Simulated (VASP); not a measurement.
TePb (CsCl type): relaxation of cell and atoms with PBE

The system is TePb (CsCl type).

```
Pb Te
1.0
     3.86455    0.00000    0.00000
     0.00000    3.86455    0.00000
     0.00000    0.00000    3.86455
Pb Te
1 1
Cartesian
  0.0000 0.0000 0.0000
  1.9323 1.9323 1.9323
```

```yaml
Program: VASP 6.6.1
Task: relaxation of cell and atoms
Functional: PBE
Potentials_or_basis: VASP PAW PBE potentials, release 64 (Pb_d, Te)
Cutoff: 600 eV
k_mesh: 11 × 11 × 11
Occupations: fermi-dirac, width 0.1 eV
Spin: no spin polarisation
Target_pressure: 8.2 GPa
Dipole_correction: no
Further_INCAR_settings: ALGO = Normal; EDIFF = 1e-06; IBRION = 2; EDIFFG = -0.005; NSW = 60; ISIF = 3
```

```
Relaxed volume                                             : 27.54 Å³/atom
Relaxed cell                                               : a = 3.805 Å, b = 3.805 Å, c = 3.805 Å, α = 90.00°, β = 90.00°, γ = 90.00°
Space group after relaxing (to 0.1 Å)                      : Pm-3m (No. 221)
Energy change on relaxing (the run minimises the enthalpy) : +54.1 meV/atom
Ionic steps                                                : 3
Pressure after relaxing                                    : 8.2 GPa
Band gap on the k mesh                                     : zero (bands 10 and 11 overlap by 1.52 eV)
```

Step by step:
| step | energy change (eV) | largest force (eV/Å) | pressure (GPa) | volume (Å³) |
| --- | --- | --- | --- | --- |
| 1 | 0.0000 | 0.0000 | 5.06 | 57.72 |
| 2 | 0.2253 | 0.0000 | 11.04 | 53.11 |
| 3 | 0.1082 | 0.0000 | 8.17 | 55.07 |

Final structure:
```
CELL_PARAMETERS angstrom
3.80466 0.00000 0.00000
0.00000 3.80466 0.00000
0.00000 0.00000 3.80466
ATOMIC_POSITIONS crystal
Pb 0.00000 0.00000 0.00000
Te 0.50000 0.50000 0.50000
```

Levels at points of the mesh, in eV from the Fermi level:
```
           k point  band 8  band 9  band 10  band 11  band 12  band 13
(0.00, 0.00, 0.00)   -1.87   -1.87    -1.87     3.85     3.85     6.39
```

Wall time 91 s on 1 thread of Intel(R) Xeon(R) Platinum 8259CL CPU @ 2.50GHz (Skylake/Cascade Lake), on a shared host, peak memory 0.23 GiB.

Caveat: the cell is relaxed towards a set pressure, so the run minimises the enthalpy, not the energy; spin-orbit coupling is left out, which moves the levels of the heavy elements.
